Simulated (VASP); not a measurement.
**Al2W3: single point with PBE**

The system is Al2W3.

```
CELL_PARAMETERS angstrom
2.22673 1.28561 4.58246
-2.22673 1.28561 4.58246
0.00000 -2.57121 4.58246
ATOMIC_POSITIONS crystal
Al 0.60253 0.60253 0.60253
Al 0.39747 0.39747 0.39747
W 0.19080 0.19080 0.19080
W 0.80920 0.80920 0.80920
W 0.00000 0.00000 0.00000
```

```yaml
Program: VASP 6.6.1
Task: single point
Functional: PBE
Potentials_or_basis: VASP PAW PBE potentials, release 64 (Al, W_sv)
Cutoff: 500 eV
k_mesh: 4 × 4 × 4
Occupations: gaussian, width 0.2 eV
Spin: no spin polarisation
Dipole_correction: no
Further_INCAR_settings: ALGO = Normal; EDIFF = 1e-06; NBANDS = 32
```

| Item | Value |
| --- | --- |
| Pressure | 0.0 GPa |
| Largest force | 0.050 eV/Å |
| Band gap on the k mesh | zero (bands 24 and 25 overlap by 0.93 eV) |

Forces on the atoms (eV/Å):
```
Al   0.000  0.000  0.004
Al   0.000  0.000 -0.004
W    0.000  0.000  0.050
W    0.000  0.000 -0.050
W    0.000  0.000  0.000
```

Levels at points of the mesh, in eV from the Fermi level:
```tsv
k point	band 22	band 23	band 24	band 25	band 26	band 27
(0.00, 0.00, 0.00)	-1.96	-0.77	-0.77	0.01	1.03	1.03
(0.50, 0.00, 0.00)	-1.70	-1.29	-0.46	-0.29	1.25	1.79
(0.50, 0.50, 0.00)	-1.10	-0.60	-0.56	0.42	0.62	1.88
(0.50, 0.50, 0.50)	-1.39	0.58	0.58	1.51	1.51	2.41
```

It took 44 s on 1 thread of Intel Xeon 8481C, with other jobs on the host, peak memory 0.24 GiB.

Caveat: the k points lie up to 0.42 Å⁻¹ apart, too coarse for converged energies and pressures of a metal; spin-orbit coupling is left out, which moves the levels of the heavy elements.
